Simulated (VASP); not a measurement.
# TaSb (P2_1/m) in VASP: single point with PBE

Aim: the single point of TaSb with PBE.

Everything below comes from runs of VASP 6.6.1. Logs are shortened: lines on timing, memory, paths and dates and some standing lists are left out, and cuts for length are marked.

## (1) The cell of the first run

The typed cell holds 4 atoms: a = 4.439 Å, b = 3.294 Å, c = 7.249 Å, α = 90.00°, β = 90.03°, γ = 90.00°.

## (2) Single point, PBE (atoms taken out)

Input file INCAR:

```
SYSTEM = TaSb
PREC = Accurate
ENCUT = 520
EDIFF = 1E-7
ISMEAR = 0
SIGMA = 0.1
LREAL = .FALSE.
LASPH = .TRUE.
NELM = 100
ALGO = Normal
ISIF = 2
LWAVE = .FALSE.
LCHARG = .FALSE.
GGA = PE
NBANDS = 24
```

Input file KPOINTS:

```
regular mesh
0
G
  10 14 6
  0 0 0
```

Input file POSCAR:

```
TaSb
1.0
    4.4370417563      0.0000000000      0.1243578115
    0.0000000000      3.2938620618      0.0000000000
   -0.2062883540      0.0000000000      7.2462087728
Ta Sb
2 2
Direct
    0.2499811604      0.7500000000      0.9583350084
    0.7500188396      0.2500000000      0.0416649916
    0.7498193766      0.7500000000      0.7015741563
    0.2501806234      0.2500000000      0.2984258437
```

Potentials or basis: VASP PAW PBE potentials, release 64 (Ta_pv, Sb).

Launch:

```console
$ cat potpaw_PBE.64/Ta_pv/POTCAR potpaw_PBE.64/Sb/POTCAR > POTCAR
$ mpirun -np 1 vasp_std > vasp.out
```

OUTCAR:

```text
SYSTEM = TaSb
   PREC = Accurate
   ENCUT = 520
   EDIFF = 1E-7
   ISMEAR = 0
   LREAL = .FALSE.
   LASPH = .TRUE.
   NELM = 100
   ISIF = 2
   GGA = PE

 ion  position               nearest neighbor table
   1  0.250  0.750  0.958-   2 2.83   2 2.83   2 2.83   2 2.83   3 2.90   3 2.90   4 2.96   4 2.96

   2  0.750  0.250  0.042-   1 2.83   1 2.83   1 2.83   1 2.83   4 2.90   4 2.90   3 2.96   3 2.96

   3  0.750  0.750  0.702-   1 2.90   1 2.90   2 2.96   2 2.96
   4  0.250  0.250  0.298-   2 2.90   2 2.90   1 2.96   1 2.96

  LATTYP: Found a simple monoclinic cell.
 ALAT       =     4.4387841142
 B/A-ratio  =     0.7420640376
 C/A-ratio  =     1.6331374419
 COS(beta)  =    -0.0004409114

  Lattice vectors:

 A1 = (   4.4370417563,   0.0000000000,   0.1243578115)
 A2 = (   0.0000000000,   3.2938620618,   0.0000000000)
 A3 = (  -0.2062883540,   0.0000000000,   7.2462087728)

Analysis of symmetry for initial positions (statically):
=====================================================================
 Subroutine PRICEL returns:
 Original cell was already a primitive cell.

 Routine SETGRP: Setting up the symmetry group for a
 simple monoclinic supercell.

 Subroutine GETGRP returns: Found  4 space group operations
 (whereof  2 operations were pure point group operations)
 out of a pool of  4 trial point group operations.

The static configuration has the point symmetry S_2 .
 The point group associated with its full space group is C_2h.

Analysis of symmetry for dynamics (positions and initial velocities):
=====================================================================
 Subroutine PRICEL returns:
 Original cell was already a primitive cell.

 Routine SETGRP: Setting up the symmetry group for a
 simple monoclinic supercell.

 Subroutine GETGRP returns: Found  4 space group operations
 (whereof  2 operations were pure point group operations)
 out of a pool of  4 trial point group operations.

The dynamic configuration has the point symmetry S_2 .
 The point group associated with its full space group is C_2h.

 Subroutine INISYM returns: Found  4 space group operations
 (whereof  2 operations are pure point group operations),
 and found     1 'primitive' translations

----------------------------------------------------------------------------------------

                                     Primitive cell

  volume of cell :     105.9879

  direct lattice vectors                    reciprocal lattice vectors
     4.437041756  0.000000000  0.124357811     0.225195705  0.000000000  0.006410973
     0.000000000  3.293862062  0.000000000     0.000000000  0.303594984  0.000000000
    -0.206288354  0.000000000  7.246208773    -0.003864758  0.000000000  0.137893177

  length of vectors
     4.438784114  3.293862062  7.249144533     0.225286942  0.303594984  0.137947325

  position of ions in fractional coordinates (direct lattice)
     0.249981160  0.750000000  0.958335008
     0.750018840  0.250000000  0.041664992
     0.749819377  0.750000000  0.701574156
     0.250180623  0.250000000  0.298425844

  ion indices of the primitive-cell ions
   primitive index   ion index
                 1           1
                 2           2
                 3           3
                 4           4

----------------------------------------------------------------------------------------

 KPOINTS: regular mesh

Automatic generation of k-mesh.
 Grid dimensions read from file:
 generate k-points for:   10   14    6

 Generating k-lattice:

  Cartesian coordinates                     Fractional coordinates (reciprocal lattice)
     0.022519570  0.000000000  0.000641097     0.100000000  0.000000000  0.000000000
     0.000000000  0.021685356  0.000000000     0.000000000  0.071428571  0.000000000
    -0.000644126  0.000000000  0.022982196    -0.000000000  0.000000000  0.166666667

  Length of vectors
     0.022528694  0.021685356  0.022991221

  Shift w.r.t. Gamma in fractional coordinates (k-lattice)
     0.000000000  0.000000000  0.000000000

 Subroutine IBZKPT returns following result:
 ===========================================

 Found    256 irreducible k-points:

 Following reciprocal coordinates:
            Coordinates               Weight
  0.000000  0.000000  0.000000      1.000000
  0.100000  0.000000  0.000000      2.000000
  0.200000  0.000000  0.000000      2.000000
  0.300000  0.000000  0.000000      2.000000
  0.400000  0.000000  0.000000      2.000000
  0.500000  0.000000 -0.000000      1.000000
[... 16 lines left out ...]
  0.400000  0.214286  0.000000      4.000000
  0.500000  0.214286 -0.000000      2.000000
 [... further k-points ...]
   k-points           NKPTS =    256   k-points in BZ     NKDIM =    256   number of bands    NBANDS=     24
   number of dos      NEDOS =    301   number of ions     NIONS =      4
   total plane-waves  NPLWV =  46656
   dimension x,y,z NGX =    36 NGY =   24 NGZ =   54
   dimension x,y,z NGXF=    72 NGYF=   48 NGZF=  108
   ions per type =               2   2
   NGX,Y,Z   is equivalent  to a cutoff of  13.48, 12.11, 12.38 a.u.
   NGXF,Y,Z  is equivalent  to a cutoff of  26.97, 24.23, 24.77 a.u.
 SYSTEM =  TaSb
   PREC   = accura    normal or accurate (medium, high low for compatibility)
   ISTART =      0    job   : 0-new  1-cont  2-samecut
   ICHARG =      2    charge: 1-file 2-atom 10-const
   ISPIN  =      1    spin polarized calculation?
   LNONCOLLINEAR =      F non collinear calculations
   LSORBIT =      F    spin-orbit coupling
   LASPH  =      T    aspherical Exc in radial PAW
   ENCUT  =  520.0 eV  38.22 Ry    6.18 a.u.   8.25  6.12 13.48*2*pi/ulx,y,z
   NELM   =    100;   NELMIN=  2; NELMDL= -5     # of ELM steps
   EDIFF  = 0.1E-06   stopping-criterion for ELM
   LREAL  =      F    real-space projection
   EDIFFG = 0.1E-05   stopping-criterion for IOM
   NSW    =      0    number of steps for IOM
   IBRION =     -1    ionic relax: 0-MD 1-quasi-New 2-CG
   NFREE  =      0    steps in history (QN), initial steepest desc. (CG)
   ISIF   =      2    stress and relaxation
   ISYM   =      2    0-nonsym 1-usesym 2-fastsym
   POTIM  = 0.5000    time-step for ionic-motion
   TEBEG  =    0.0;   TEEND  =   0.0 temperature during run
   PSTRESS=    0.0 pullay stress
   NELECT =      32.0000    total number of electrons
   NUPDOWN=      -1.0000    fix difference up-down
   EMIN   =  10.00;   EMAX   =-10.00  energy-range for DOS
   EFERMI =   0.00;   METHOD = LEGACY
   ISMEAR =     0;   SIGMA  =   0.10  broadening in eV -4-tet -1-fermi 0-gaus
   EFERMI_NEDOS =   21; number of points for ismear=-14 and -15
   IALGO  =     38    algorithm
   IMIX   =      4    mixing-type and parameters
     AMIX     =   0.40;   BMIX     =  1.00
     AMIX_MAG =   1.60;   BMIX_MAG =  1.00
  volume/ion in A,a.u.               =      26.50       178.81
  Fermi-wavevector in a.u.,A,eV,Ry     =   1.098262  2.075415 16.411079  1.206180
  Thomas-Fermi vector in A             =   2.234637
   LORBIT       =      0    0 simple, 1 ext, 2 COOP (PROOUT), +10 PAW based schemes
   GGA     = PE    functional components
   LHFCALC =     F    Hartree Fock is set to
   AEXX    =    0.0000 exact exchange contribution
   IVDW    =     0    specifies the selected vdW correction
   LEPSILON=     F    determine dielectric tensor
   LRPA    =     F    only Hartree local field effects (RPA)
 non-spin polarized calculation
 Gauss-broadening in eV      SIGMA  =   0.10
  energy-cutoff  :      520.00
  volume of cell :      105.99
 maximum number of plane-waves:      2896
 NGX is ok and might be reduce to    36
   NGX = 17   NGY = 13   NGZ = 27

 number of electron      32.0000004 magnetization

 Free energy of the ion-electron system (eV)
  ---------------------------------------------------
  ext. energy  EPLUGINS =         0.00000000
  ---------------------------------------------------
  free energy    TOTEN  =       -30.64366719 eV

  energy without entropy =      -30.62630903  energy(sigma->0) =      -30.63498811

 E-fermi :   5.3202     XC(G=0): -10.1604

 val. band max:        5.3198668566   @ k =   0.5000   0.0714   0.3333
 cond. band min:       5.3235421454   @ k =   0.3000   0.2143   0.5000
 fundamental gap:      0.0036752888
 Fermi energy:         5.3202264178

 k-point     1 :       0.0000    0.0000    0.0000
  band No.  band energies     occupation
      1     -29.2324      2.00000
      2     -29.0720      2.00000
      3     -28.9531      2.00000
      4     -28.9040      2.00000
      5     -28.4464      2.00000
      6     -28.2444      2.00000
[... 16 lines left out ...]
     23       9.3685      0.00000
     24      10.8962      0.00000

 k-point     2 :       0.1000    0.0000    0.0000
  band No.  band energies     occupation
      1     -29.2259      2.00000
      2     -29.0531      2.00000
      3     -28.9597      2.00000
      4     -28.8932      2.00000
      5     -28.4581      2.00000
      6     -28.2668      2.00000
[... 16 lines left out ...]
     23      10.0185      0.00000
     24      10.7064      0.00000

 k-point     3 :       0.2000    0.0000    0.0000
  band No.  band energies     occupation
      1     -29.2065      2.00000
      2     -28.9983      2.00000
      3     -28.9789      2.00000
      4     -28.8618      2.00000
      5     -28.4917      2.00000
      6     -28.3310      2.00000
[... 16 lines left out ...]
     23      10.6560      0.00000
     24      10.8367      0.00000
[... 514 lines left out ...]
 k-point    23 :       0.4000    0.2143    0.0000
  band No.  band energies     occupation
      1     -29.1505      2.00000
      2     -29.0678      2.00000
      3     -28.9880      2.00000
      4     -28.8636      2.00000
      5     -28.5551      2.00000
      6     -28.3852      2.00000
[... 16 lines left out ...]
     23       9.4905      0.00000
     24       9.6952      0.00000

 k-point    24 :       0.5000    0.2143   -0.0000
  band No.  band energies     occupation
      1     -29.1129      2.00000
      2     -29.1129      2.00000
      3     -28.9339      2.00000
      4     -28.9339      2.00000
      5     -28.4590      2.00000
      6     -28.4589      2.00000
[... 16 lines left out ...]
     23       9.6344      0.00000
     24       9.6362      0.00000

 [... further k-points ...]

------------------------ aborting loop because EDIFF is reached ----------------------------------------

  FORCE on cell =-STRESS in cart. coord.  units (eV):
  Direction    XX          YY          ZZ          XY          YZ          ZX
  --------------------------------------------------------------------------------------
  -------------------------------------------------------------------------------------
  Total        0.0173873      0.0488887      0.0671324      0.0000000      0.0000000      0.0015112
  in kB        0.2628363      0.7390313      1.0148141      0.0000000      0.0000000      0.0228438
  external PRESSURE =       0.6722272 kB  Pullay stress =       0.0000000 kB

 VOLUME and BASIS-vectors are now :
 -----------------------------------------------------------------------------
  energy-cutoff  :      520.00
  volume of cell :      105.99
      direct lattice vectors                 reciprocal lattice vectors
     4.437041756  0.000000000  0.124357811     0.225195705  0.000000000  0.006410973
     0.000000000  3.293862062  0.000000000     0.000000000  0.303594984  0.000000000
    -0.206288354  0.000000000  7.246208773    -0.003864758  0.000000000  0.137893177

 POSITION                                       TOTAL-FORCE (eV/Angst)
 -----------------------------------------------------------------------------------
      0.91148      2.47040      6.97538         0.000253     -0.000000     -0.010062
      3.31927      0.82347      0.39518        -0.000253     -0.000000      0.010062
      3.18225      2.47040      5.17700         0.000454     -0.000000     -0.024610
      1.04850      0.82347      2.19357        -0.000454      0.000000      0.024610
 -----------------------------------------------------------------------------------
    total drift:                                0.000000      0.000000      0.000000

  FREE ENERGIE OF THE ION-ELECTRON SYSTEM (eV)
  ---------------------------------------------------
  free  energy   TOTEN  =       -30.6436671937 eV

  energy  without entropy=      -30.6263090294  energy(sigma->0) =      -30.63498811
```

It took 4.2 min on 1 thread of Intel Xeon Platinum 8559C (Emerald Rapids), shared host; peak memory 0.65 GiB.

What came out:

```yaml
Free_energy: -30.6437 eV
Pressure: 0.1 GPa
Largest_force: 0.025 eV/Å
Band_gap_on_the_k_mesh: zero (bands 16 and 17 overlap by 1.69 eV)
```

Forces on the atoms (eV/Å):
```
Ta   0.000  0.000 -0.010
Ta   0.000  0.000  0.010
Sb   0.000  0.000 -0.025
Sb   0.000  0.000  0.025
```

Caveat: the cell differs from its parent crystal (atoms taken out); spin-orbit coupling is left out, which moves the levels of the heavy elements.
